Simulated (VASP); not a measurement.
A run of VASP 6.6.1:

INCAR

```
SYSTEM = BaHfO3
ALGO     = Normal         ! electronic algorithm
EDIFF    = 1E-6           ! SCF threshold, eV
ENCUT    = 600            ! plane-wave cutoff, eV
GGA_COMPAT= .FALSE.      
ISIF     = 2              ! what is computed and relaxed
ISMEAR   = 0              ! smearing method
LASPH    = .TRUE.         ! aspherical terms in the spheres
LCHARG   = .FALSE.        ! write CHGCAR
LREAL    = .FALSE.        ! projectors in reciprocal space
LWAVE    = .FALSE.        ! write WAVECAR
NBANDS   = 27             ! bands
NELM     = 120            ! most SCF steps
PREC     = Accurate       ! precision mode
SIGMA    = 0.02           ! smearing width, eV
```

KPOINTS

```
k-points
0
G
  6 6 6
  0 0 0
```

The input POSCAR:

```
BaHfO3
1.0
    4.1217873858      0.0000000000      0.0000000000
    0.0000000000      4.1217873858      0.0000000000
    0.0000000000      0.0000000000      4.1217873858
Ba O Hf
1 3 1
Direct
    0.0000000000      0.0000000000      0.0000000000
    0.5000000000      0.5000000000      0.0000000000
    0.0000000000      0.5000000000      0.5000000000
    0.5000000000      0.0000000000      0.5000000000
    0.5000000000      0.5000000000      0.5000000000
```

Potentials or basis: VASP PAW LDA potentials, release 64 (Ba_sv, O, Hf_pv).

The run is started by

```sh
$ cat potpaw_LDA.64/Ba_sv/POTCAR potpaw_LDA.64/O/POTCAR potpaw_LDA.64/Hf_pv/POTCAR > POTCAR
$ mpirun -np 1 vasp_std > vasp.out
```

Hardware: 1 thread of AMD EPYC (Zen 3), on a shared host.

How long does it take, and how much memory?

Wall time 68 s on 1 thread of AMD EPYC (Zen 3), on a shared host, peak memory 0.17 GiB. Counts: scf iterations 13, k points 20.
